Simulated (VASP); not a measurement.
# LiTmH4 (P-6m2) in VASP: further runs

Runs on LiTmH4. Level: PBE. Tasks: relaxation of cell and atoms.

Program: VASP 6.6.1. These are calculated values, not measurements. Logs are shortened: lines on timing, memory, paths and dates and some standing lists are left out, and cuts for length are marked.

## 1. The cell of the first run

The structure is hexagonal, space group P-6m2 (No. 187). The conventional cell has a = 4.657 Å, b = 4.657 Å, c = 3.607 Å, α = 90.00°, β = 90.00°, γ = 120.00°. Within 3.0 Å of Li (site symmetry -6m2) lie 9 H at 2.23 to 2.69 Å and 3 Tm at 2.69 Å. Tm (site symmetry -6m2) has 15 H at 2.69 to 2.95 Å and 3 Li at 2.69 Å and 2 Tm at 3.61 Å within 3.7 Å. Within 3.0 Å of H (site symmetry -6m2) lie 6 H at 2.27 Å and 3 Tm at 2.69 Å and 3 Li at 2.69 Å. H (site symmetry mm2) has 2 Li at 2.23 Å and 6 H at 2.27 to 2.38 Å and 4 Tm at 2.95 Å within 3.0 Å.

The cell was generated, and may not be a known phase.

## 2. Relaxation of cell and atoms, PBE

The input, INCAR:

```
  PREC = Accurate
  ENCUT = 750
  EDIFF = 1E-7
  ISMEAR = 0
  SIGMA = 0.15
  LREAL = False
  LASPH = True
  NELM = 200
  ALGO = Normal
  ISIF = 3
  LWAVE = False
  LCHARG = False
  GGA = PE
  IBRION = 2
  NSW = 36
  EDIFFG = -0.08
  GGA_COMPAT = False
  NELMIN = 4
  LMAXMIX = 6
```

The input, KPOINTS:

```
Automatic mesh
0
Gamma
  3 3 3
```

The input, POSCAR:

```
LiTmH4
1.0
    4.6569314900      0.0000000000      0.0000000000
   -2.3284657400      4.0330209700      0.0000000000
    0.0000000000      0.0000000000      3.6074507000
Li Tm H
1 1 4
Direct
    0.0000000000      0.0000000000      0.0000000000
    0.6666666700      0.3333333300      0.0000000000
    0.3333333300      0.6666666700      0.0000000000
    0.6743286600      0.8371643300      0.5000000000
    0.1628356700      0.8371643300      0.5000000000
    0.1628356700      0.3256713400      0.5000000000
```

Potentials or basis: VASP PAW PBE potentials, release 64 (Li_sv, Tm_3, H), 4f in core.

Run with:

```console
cat potpaw_PBE.64/Li_sv/POTCAR potpaw_PBE.64/Tm_3/POTCAR potpaw_PBE.64/H/POTCAR > POTCAR
mpirun -np 1 vasp_std > vasp.out
```

OUTCAR:

```text
PREC = Accurate
   ENCUT = 750
   EDIFF = 1E-7
   ISMEAR = 0
   LREAL = False
   LASPH = True
   NELM = 200
   ISIF = 3
   GGA = PE
   IBRION = 2
   NSW = 36
   EDIFFG = -0.08
   NELMIN = 4

 ion  position               nearest neighbor table
   1  0.000  0.000  0.000-   2 2.69   2 2.69   2 2.69
   2  0.667  0.333  0.000-   1 2.69   1 2.69   1 2.69
   3  0.333  0.667  0.000-
   4  0.674  0.837  0.500-
   5  0.163  0.837  0.500-
   6  0.163  0.326  0.500-

  LATTYP: Found a hexagonal cell.
 ALAT       =     4.6569314900
 C/A-ratio  =     0.7746411361

  Lattice vectors:

 A1 = (   4.6569314900,   0.0000000000,   0.0000000000)
 A2 = (  -2.3284657400,   4.0330209700,   0.0000000000)
 A3 = (   0.0000000000,   0.0000000000,   3.6074507000)

Analysis of symmetry for initial positions (statically):
=====================================================================
 Subroutine PRICEL returns:
 Original cell was already a primitive cell.

 Routine SETGRP: Setting up the symmetry group for a
 hexagonal supercell.

 Subroutine GETGRP returns: Found 12 space group operations
 (whereof 12 operations were pure point group operations)
 out of a pool of 24 trial point group operations.

The static configuration has the point symmetry D_3h.

Analysis of symmetry for dynamics (positions and initial velocities):
=====================================================================
 Subroutine PRICEL returns:
 Original cell was already a primitive cell.

 Routine SETGRP: Setting up the symmetry group for a
 hexagonal supercell.

 Subroutine GETGRP returns: Found 12 space group operations
 (whereof 12 operations were pure point group operations)
 out of a pool of 24 trial point group operations.

The dynamic configuration has the point symmetry D_3h.

 Subroutine INISYM returns: Found 12 space group operations
 (whereof 12 operations are pure point group operations),
 and found     1 'primitive' translations

----------------------------------------------------------------------------------------

                                     Primitive cell

  volume of cell :      67.7533

  direct lattice vectors                    reciprocal lattice vectors
     4.656931490  0.000000000  0.000000000     0.214733672  0.123976543  0.000000000
    -2.328465740  4.033020970  0.000000000     0.000000000  0.247953087  0.000000000
     0.000000000  0.000000000  3.607450700     0.000000000  0.000000000  0.277204065

  length of vectors
     4.656931490  4.656931484  3.607450700     0.247953087  0.247953087  0.277204065

  position of ions in fractional coordinates (direct lattice)
     0.000000000  0.000000000  0.000000000
     0.666666670  0.333333330  0.000000000
     0.333333330  0.666666670  0.000000000
     0.674328660  0.837164330  0.500000000
     0.162835670  0.837164330  0.500000000
     0.162835670  0.325671340  0.500000000

  ion indices of the primitive-cell ions
   primitive index   ion index
                 1           1
                 2           2
                 3           3
                 4           4
                 5           5
                 6           6

----------------------------------------------------------------------------------------

 KPOINTS: Automatic mesh

Automatic generation of k-mesh.
 Grid dimensions read from file:
 generate k-points for:    3    3    3

 Generating k-lattice:

  Cartesian coordinates                     Fractional coordinates (reciprocal lattice)
     0.071577891  0.041325514  0.000000000     0.333333333 -0.000000000  0.000000000
     0.000000000  0.082651029  0.000000000     0.000000000  0.333333333  0.000000000
     0.000000000  0.000000000  0.092401355     0.000000000  0.000000000  0.333333333

  Length of vectors
     0.082651029  0.082651029  0.092401355

  Shift w.r.t. Gamma in fractional coordinates (k-lattice)
     0.000000000  0.000000000  0.000000000

 Subroutine IBZKPT returns following result:
 ===========================================

 Found      6 irreducible k-points:

 Following reciprocal coordinates:
            Coordinates               Weight
  0.000000  0.000000  0.000000      1.000000
  0.333333  0.000000  0.000000      6.000000
  0.333333  0.333333  0.000000      2.000000
  0.000000  0.000000  0.333333      2.000000
  0.333333  0.000000  0.333333     12.000000
  0.333333  0.333333  0.333333      4.000000
   k-points           NKPTS =      6   k-points in BZ     NKDIM =      6   number of bands    NBANDS=     12
   number of dos      NEDOS =    301   number of ions     NIONS =      6
   total plane-waves  NPLWV =  56448
   dimension x,y,z NGX =    42 NGY =   42 NGZ =   32
   dimension x,y,z NGXF=    84 NGYF=   84 NGZF=   64
   ions per type =               1   1   4
   NGX,Y,Z   is equivalent  to a cutoff of  14.99, 14.99, 14.75 a.u.
   NGXF,Y,Z  is equivalent  to a cutoff of  29.99, 29.99, 29.49 a.u.
 SYSTEM =  unknown system
   PREC   = accura    normal or accurate (medium, high low for compatibility)
   ISTART =      0    job   : 0-new  1-cont  2-samecut
   ICHARG =      2    charge: 1-file 2-atom 10-const
   ISPIN  =      1    spin polarized calculation?
   LNONCOLLINEAR =      F non collinear calculations
   LSORBIT =      F    spin-orbit coupling
   LASPH  =      T    aspherical Exc in radial PAW
   ENCUT  =  750.0 eV  55.12 Ry    7.42 a.u.  10.40 10.40  8.06*2*pi/ulx,y,z
   NELM   =    200;   NELMIN=  4; NELMDL= -5     # of ELM steps
   EDIFF  = 0.1E-06   stopping-criterion for ELM
   LREAL  =      F    real-space projection
   EDIFFG = -.8E-01   stopping-criterion for IOM
   NSW    =     36    number of steps for IOM
   IBRION =      2    ionic relax: 0-MD 1-quasi-New 2-CG
   NFREE  =      1    steps in history (QN), initial steepest desc. (CG)
   ISIF   =      3    stress and relaxation
   ISYM   =      2    0-nonsym 1-usesym 2-fastsym
   POTIM  = 0.5000    time-step for ionic-motion
   TEBEG  =    0.0;   TEEND  =   0.0 temperature during run
   PSTRESS=    0.0 pullay stress
   NELECT =      16.0000    total number of electrons
   NUPDOWN=      -1.0000    fix difference up-down
   EMIN   =  10.00;   EMAX   =-10.00  energy-range for DOS
   EFERMI =   0.00;   METHOD = LEGACY
   ISMEAR =     0;   SIGMA  =   0.15  broadening in eV -4-tet -1-fermi 0-gaus
   EFERMI_NEDOS =   21; number of points for ismear=-14 and -15
   IALGO  =     38    algorithm
   IMIX   =      4    mixing-type and parameters
     AMIX     =   0.40;   BMIX     =  1.00
     AMIX_MAG =   1.60;   BMIX_MAG =  1.00
  volume/ion in A,a.u.               =      11.29        76.20
  Fermi-wavevector in a.u.,A,eV,Ry     =   1.011901  1.912215 13.931592  1.023943
  Thomas-Fermi vector in A             =   2.144978
   LORBIT       =      0    0 simple, 1 ext, 2 COOP (PROOUT), +10 PAW based schemes
   GGA     = PE    functional components
   LHFCALC =     F    Hartree Fock is set to
   AEXX    =    0.0000 exact exchange contribution
   IVDW    =     0    specifies the selected vdW correction
   LEPSILON=     F    determine dielectric tensor
   LRPA    =     F    only Hartree local field effects (RPA)
 conjugate gradient relaxation of ions
 non-spin polarized calculation
 Gauss-broadening in eV      SIGMA  =   0.15
  energy-cutoff  :      750.00
  volume of cell :       67.75
 maximum number of plane-waves:      3197
 NGX is ok and might be reduce to    42
   NGX = 21   NGY = 21   NGZ = 17

--------------------------------------- Ionic step        1  -------------------------------------------

 number of electron      15.9999999 magnetization

 Free energy of the ion-electron system (eV)
  ---------------------------------------------------
  ext. energy  EPLUGINS =         0.00000000
  ---------------------------------------------------
  free energy    TOTEN  =       -17.01299572 eV

  energy without entropy =      -16.99527820  energy(sigma->0) =      -17.00413696

------------------------ aborting loop because EDIFF is reached ----------------------------------------

  FORCE on cell =-STRESS in cart. coord.  units (eV):
  Direction    XX          YY          ZZ          XY          YZ          ZX
  --------------------------------------------------------------------------------------
  -------------------------------------------------------------------------------------
  Total       -2.6389657     -2.6389657    -10.5470141     -0.0000000      0.0000000      0.0000000
  in kB      -62.4041678    -62.4041677   -249.4074227     -0.0000001      0.0000000      0.0000000
  external PRESSURE =    -124.7385860 kB  Pullay stress =       0.0000000 kB
[... 25 lines left out ...]
  energy  without entropy=      -16.9952781998  energy(sigma->0) =      -17.00413696

--------------------------------------- Ionic step        2  -------------------------------------------

 number of electron      16.0000001 magnetization

 E-fermi :   2.5279     XC(G=0):  -9.4522

 val. band max:        2.1372362114   @ k =   0.3333   0.3333   0.0000
 cond. band min:       2.9243944553   @ k =   0.3333   0.3333   0.0000
 fundamental gap:      0.7871582439
 Fermi energy:         2.5279418414

 k-point     1 :       0.0000    0.0000    0.0000
  band No.  band energies     occupation
      1     -44.8781      2.00000
      2     -24.4341      2.00000
      3     -24.4341      2.00000
      4     -23.9298      2.00000
      5      -6.0556      2.00000
      6      -0.6537      2.00000
      7      -0.6537      2.00000
      8       0.6829      2.00000
      9       3.2986      0.00000
     10       6.2468      0.00000
     11       6.2468      0.00000
     12       6.6143      0.00000
[... 110 lines left out ...]
  energy  without entropy=      -17.9338376764  energy(sigma->0) =      -17.93384494

--------------------------------------- Ionic step        3  -------------------------------------------

 number of electron      16.0000003 magnetization

 E-fermi :   2.9498     XC(G=0):  -9.8651

 val. band max:        2.3329164153   @ k =   0.3333   0.3333   0.0000
 cond. band min:       3.5816056025   @ k =   0.0000   0.0000   0.3333
 fundamental gap:      1.2486891872
 Fermi energy:         2.9498325361

 k-point     1 :       0.0000    0.0000    0.0000
  band No.  band energies     occupation
      1     -44.1344      2.00000
      2     -23.6086      2.00000
      3     -23.6086      2.00000
      4     -22.8896      2.00000
      5      -6.0769      2.00000
      6      -0.6180      2.00000
      7      -0.6180      2.00000
      8       1.1765      2.00000
      9       3.6993      0.00000
     10       7.4522      0.00000
     11       7.6718      0.00000
     12       7.6718      0.00000
[... 106 lines left out ...]
  FREE ENERGIE OF THE ION-ELECTRON SYSTEM (eV)
  ---------------------------------------------------
  free  energy   TOTEN  =       -18.4089744746 eV

  energy  without entropy=      -18.4089744740  energy(sigma->0) =      -18.40897447

[... ionic steps 4 to 7 ...]

--------------------------------------- Ionic step        8  -------------------------------------------

 number of electron      16.0000000 magnetization

------------------------ aborting loop because EDIFF is reached ----------------------------------------

  FORCE on cell =-STRESS in cart. coord.  units (eV):
  Direction    XX          YY          ZZ          XY          YZ          ZX
  --------------------------------------------------------------------------------------
  -------------------------------------------------------------------------------------
  Total        0.2096608      0.2096608     -0.0471154      0.0000000      0.0000000      0.0000000
  in kB        7.1646949      7.1646948     -1.6100629      0.0000000      0.0000000      0.0000000
  external PRESSURE =       4.2397756 kB  Pullay stress =       0.0000000 kB
[... 65 lines left out ...]
  energy  without entropy=      -18.5612559029  energy(sigma->0) =      -18.56125590

--------------------------------------- Ionic step       10  -------------------------------------------

 number of electron      16.0000000 magnetization

 Free energy of the ion-electron system (eV)
  ---------------------------------------------------
  ext. energy  EPLUGINS =         0.00000000
  ---------------------------------------------------
  free energy    TOTEN  =       -18.56477460 eV

  energy without entropy =      -18.56477460  energy(sigma->0) =      -18.56477460

 E-fermi :   3.5342     XC(G=0): -10.3418

 val. band max:        2.9064090799   @ k =   0.3333   0.3333   0.0000
 cond. band min:       4.1735703432   @ k =   0.0000   0.0000   0.3333
 fundamental gap:      1.2671612634
 Fermi energy:         3.5342346476

 k-point     1 :       0.0000    0.0000    0.0000
  band No.  band energies     occupation
      1     -43.5413      2.00000
      2     -22.6660      2.00000
      3     -22.6660      2.00000
      4     -21.6874      2.00000
      5      -6.1281      2.00000
      6      -0.3539      2.00000
      7      -0.3539      2.00000
      8       1.7810      2.00000
      9       4.7207      0.00000
     10       8.5860      0.00000
     11       8.5860      0.00000
     12       9.5646      0.00000
[... 106 lines left out ...]
  FREE ENERGIE OF THE ION-ELECTRON SYSTEM (eV)
  ---------------------------------------------------
  free  energy   TOTEN  =       -18.5647745954 eV

  energy  without entropy=      -18.5647745951  energy(sigma->0) =      -18.56477460

 reached required accuracy - stopping structural energy minimisation
```

Wall time 1.9 min (1 thread of Intel Xeon 8259CL, shared host); peak memory 0.26 GiB.

Results:

* Free energy: -18.5648 eV
* Relaxed volume: 7.86 Å³/atom
* Relaxed cell: a = 4.327 Å, b = 4.327 Å, c = 2.908 Å, α = 90.00°, β = 90.00°, γ = 120.00°
* Space group after relaxing (to 0.1 Å): P-6m2 (No. 187)
* Energy gained by relaxing: 258.6 meV/atom
* Ionic steps: 10
* Pressure after relaxing: -0.1 GPa
* Band gap on the k mesh: 1.27 eV (least direct gap 1.67 eV)

The path:
```csv
step,energy change (eV),largest force (eV/Å),pressure (GPa),volume (Å³)
1,0.0000,0.1043,-12.47,67.75
2,-0.9209,0.0180,-10.34,59.40
3,-1.3960,0.1481,-6.35,53.15
4,-0.8289,0.5029,14.71,41.62
5,-1.4917,0.2227,-3.25,50.17
6,-1.4968,0.2479,-2.08,49.26
7,-1.5325,0.1981,-0.84,47.99
8,-1.5434,0.1493,0.42,46.88
9,-1.5483,0.0964,0.22,46.98
10,-1.5518,0.0003,-0.12,47.14
```

Final structure:
```
Li Tm H
1.0
     4.32657    0.00000    0.00000
    -2.16328    3.74692    0.00000
     0.00000    0.00000    2.90806
Li Tm H
1 1 4
Direct
  0.00000 0.00000 0.00000
  0.66667 0.33333 0.00000
  0.33333 0.66667 0.00000
  0.66069 0.83035 0.50000
  0.16965 0.83035 0.50000
  0.16965 0.33931 0.50000
```

Levels at points of the mesh, in eV from the valence-band top:
```tsv
k point	band 5	band 6	band 7	band 8	band 9	band 10	band 11	band 12
(0.00, 0.00, 0.00)	-9.03	-3.26	-3.26	-1.13	1.81	5.68	5.68	6.66
```

Caveat: the k points lie up to 0.72 Å⁻¹ apart in the final cell; the volume moved by over 15 % at a fixed basis, so the end points are rough; spin-orbit coupling is left out, which moves the levels of the heavy elements; the 4f electrons are frozen in the core, so they carry no moment and show no levels.

## 3. Relaxation of cell and atoms, PBE

This run uses another cell than the first one, of 11.50 Å³/atom.

The input, INCAR:

```
ALGO = Normal
EDIFF = 1E-7
EDIFFG = -0.08
ENCUT = 750
GGA = PE
GGA_COMPAT = False
IBRION = 2
ISIF = 3
ISMEAR = 0
LASPH = True
LCHARG = False
LMAXMIX = 6
LREAL = False
LWAVE = False
NELM = 200
NELMIN = 4
NSW = 36
PREC = Accurate
SIGMA = 0.15
```

The input, KPOINTS:

```
k-points
0
Gamma
  3 3 3
```

The input, POSCAR:

```
LiTmH4
1.0
    4.6837457200      0.0000000000      0.0000000000
   -2.3418728600      4.0562427700      0.0000000000
    0.0000000000      0.0000000000      3.6328298000
Li Tm H
1 1 4
Direct
    0.0000000000      0.0000000000      0.0000000000
    0.3333333300      0.6666666700      0.0000000000
    0.6666666700      0.3333333300      0.0000000000
    0.5030135000      0.0060270000      0.5000000000
    0.9939730000      0.4969865000      0.5000000000
    0.5030135000      0.4969865000      0.5000000000
```

Potentials or basis: VASP PAW PBE potentials, release 64 (Li_sv, Tm_3, H), 4f in core.

Run with:

```console
cat potpaw_PBE.64/Li_sv/POTCAR potpaw_PBE.64/Tm_3/POTCAR potpaw_PBE.64/H/POTCAR > POTCAR
mpirun -np 1 vasp_std > vasp.out
```

Run time: 73 s. Hardware: 1 thread of Intel Xeon 8259CL, shared host; peak memory 0.25 GiB.

The run converged. Its results:

```yaml
Free_energy: -18.3956 eV
Relaxed_volume: 10.91 Å³/atom
Relaxed_cell: a = 4.885 Å, b = 4.885 Å, c = 3.166 Å, α = 90.00°, β = 90.00°, γ = 120.00°
Space_group_after_relaxing_to_0.1_Å: P-6m2 (No. 187)
Energy_gained_by_relaxing: 112.3 meV/atom
Ionic_steps: 6
Pressure_after_relaxing: 0.0 GPa
Largest_force_after_relaxing: 0.029 eV/Å
Band_gap_on_the_k_mesh: 0.89 eV (least direct gap 1.01 eV)
```

Forces on the atoms (eV/Å):
```
Li   0.000  0.000  0.000
Tm   0.000  0.000  0.000
H    0.000  0.000  0.000
H    0.000 -0.029  0.000
H    0.025  0.014  0.000
H   -0.025  0.014  0.000
```

Stress tensor (GPa, compression positive):
```
-0.22  0.00  0.00
 0.00 -0.22  0.00
 0.00  0.00  0.54
```

Step by step:
```csv
step,energy change (eV),largest force (eV/Å),pressure (GPa),volume (Å³)
1,0.0000,0.5093,-5.76,69.02
2,-0.4969,0.1848,-1.96,64.85
3,-0.6281,0.1324,1.82,62.08
4,-0.6291,0.1715,2.29,61.79
5,-0.6577,0.1027,1.44,63.06
6,-0.6739,0.0286,0.03,65.43
```

Final structure:
```
Li Tm H
1.0
     4.88500    0.00000    0.00000
    -2.44250    4.23054    0.00000
     0.00000    0.00000    3.16613
Li Tm H
1 1 4
Direct
  0.00000 0.00000 0.00000
  0.33333 0.66667 0.00000
  0.66667 0.33333 0.00000
  0.50053 0.00107 0.50000
  0.99893 0.49947 0.50000
  0.50053 0.49947 0.50000
```

Levels at points of the mesh, in eV from the valence-band top:
| k point | band 5 | band 6 | band 7 | band 8 | band 9 | band 10 | band 11 | band 12 |
| --- | --- | --- | --- | --- | --- | --- | --- | --- |
| (0.00, 0.00, 0.00) | -7.42 | -1.86 | -1.86 | -1.42 | 0.99 | 0.99 | 1.88 | 5.20 |

Caveat: the k points lie up to 0.66 Å⁻¹ apart in the final cell; spin-orbit coupling is left out, which moves the levels of the heavy elements; the 4f electrons are frozen in the core, so they carry no moment and show no levels.

[end of part 1 of 2]
